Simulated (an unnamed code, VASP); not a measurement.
## Two plane-wave programs on Si

```
Si
1.0
     0.00000    5.43000    5.43000
     5.43000    0.00000    5.43000
     5.43000    5.43000    0.00000
Si
17
Cartesian
  -0.0018 -0.0306 0.0001
  1.3765 1.3386 1.3778
  2.7456 2.7177 0.0003
  4.0660 4.0800 1.3616
  2.7138 0.0016 2.7138
  4.0493 1.3383 4.0519
  5.4282 2.7176 2.6829
  6.8063 4.0975 4.0524
  -0.0013 2.7173 2.7474
  1.3590 4.0811 4.0675
  2.7134 5.4326 2.7153
  4.0642 6.7880 4.0668
  2.6785 2.7171 5.4297
  4.0509 4.0964 6.8063
  5.4288 5.4702 5.4298
  6.7911 6.7866 6.7948
  5.4275 2.7186 5.4293
```

Alike in both runs: functional LDA; k mesh 2 × 2 × 2; occupations fermi-dirac, width 0.02 eV; no spin polarisation.

The unnamed code relaxed the structure, and its values are those at the end. VASP's run is a single point on that final structure, the one shown.

|  | VASP | unnamed code |
| --- | --- | --- |
| version | VASP 6.6.1 | unnamed code |
| potentials or method | VASP PAW LDA potentials, release 64 (Si), cutoff 520 eV | scalar-relativistic, plane waves, PAW |
| valence electrons in the cell | 68 | 68 |

VASP gave:

| Quantity | Value |
| --- | --- |
| rms of the force components (eV/Å) | 0.009 |

**Question.** What did the unnamed code give for the same quantities?

**Answer.** rms of the force components (eV/Å): 0.008.

LDA's correlation is that of Perdew and Zunger in VASP and of Perdew and Wang (1992) in the unnamed code.

The k mesh is coarse, so the values compare programs but aren't converged.

Time and hardware:

|  | unnamed code | VASP |
| --- | --- | --- |
| wall time | 20 s | not given |
| run on | 1 thread | 1 core |
| processor | Arm Neoverse V1 | Intel Xeon Platinum 8375C (Ice Lake) |
| launch command | `dft run input.yaml --threads 1 --pin off --max-ram 3072MiB --backend cpu --events-out ev --progress --plain --runs-dir out` | `mpirun -np 1 vasp_std > vasp.out` |

Each time is that of a single run on a shared host, so it is rough. The unnamed code's time covers its whole relaxation, of 3 steps. The unnamed code was a development build. These times show the scale of the cost.
